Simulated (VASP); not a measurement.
**ZrSi2: single point with r2SCAN**

The system is ZrSi2.

```
Zr Si
1.0
     1.84423   -7.43326    0.00000
     1.84423    7.43326    0.00000
     0.00000    0.00000    3.66636
Zr Si
2 4
Direct
  0.89409 0.10591 0.25000
  0.10591 0.89409 0.75000
  0.55160 0.44840 0.25000
  0.44840 0.55160 0.75000
  0.25032 0.74968 0.25000
  0.74968 0.25032 0.75000
```

| Item | Value |
| --- | --- |
| Program | VASP 6.6.1 |
| Task | single point |
| Functional | r2SCAN |
| Potentials or basis | VASP PAW PBE potentials, release 64 (Zr_sv, Si) |
| Cutoff | 520 eV |
| k mesh | 10 × 10 × 10 |
| Occupations | gaussian, width 0.1 eV |
| Spin | no spin polarisation |

* Pressure: 0.0 GPa
* Largest force: 0.014 eV/Å
* Band gap on the k mesh: zero (bands 20 and 21 overlap by 0.99 eV)

Forces on the atoms (eV/Å):
```
Zr   0.000  0.012  0.000
Zr   0.000 -0.012  0.000
Si   0.000  0.014  0.000
Si   0.000 -0.014  0.000
Si   0.000 -0.001  0.000
Si   0.000  0.001  0.000
```

Levels at points of the mesh, in eV from the Fermi level:
| k point | band 17 | band 18 | band 19 | band 20 | band 21 | band 22 | band 23 | band 24 |
| --- | --- | --- | --- | --- | --- | --- | --- | --- |
| (0.00, 0.00, 0.00) | -2.66 | -2.56 | -2.46 | -0.03 | 1.22 | 1.45 | 1.51 | 1.73 |
| (0.50, 0.00, 0.00) | -2.08 | -1.55 | -0.92 | -0.50 | -0.45 | 0.91 | 0.98 | 2.16 |
| (0.50, 0.50, 0.00) | -2.80 | -2.12 | -1.61 | 0.44 | 1.13 | 1.19 | 1.64 | 1.85 |
| (0.00, 0.00, 0.50) | -2.02 | -2.02 | -0.11 | -0.11 | -0.07 | -0.07 | 1.59 | 1.59 |
| (0.50, 0.00, 0.50) | -3.60 | -3.60 | -2.31 | -2.31 | 2.24 | 2.24 | 3.36 | 3.36 |
| (0.50, 0.50, 0.50) | -2.32 | -2.32 | -0.97 | -0.97 | 0.04 | 0.04 | 2.43 | 2.43 |

It took 39 min on 1 thread of Intel Xeon 8259CL (shared host), peak memory 0.65 GiB.

Caveat: the PAW data sets were made with another functional, which shifts forces and pressure a little.
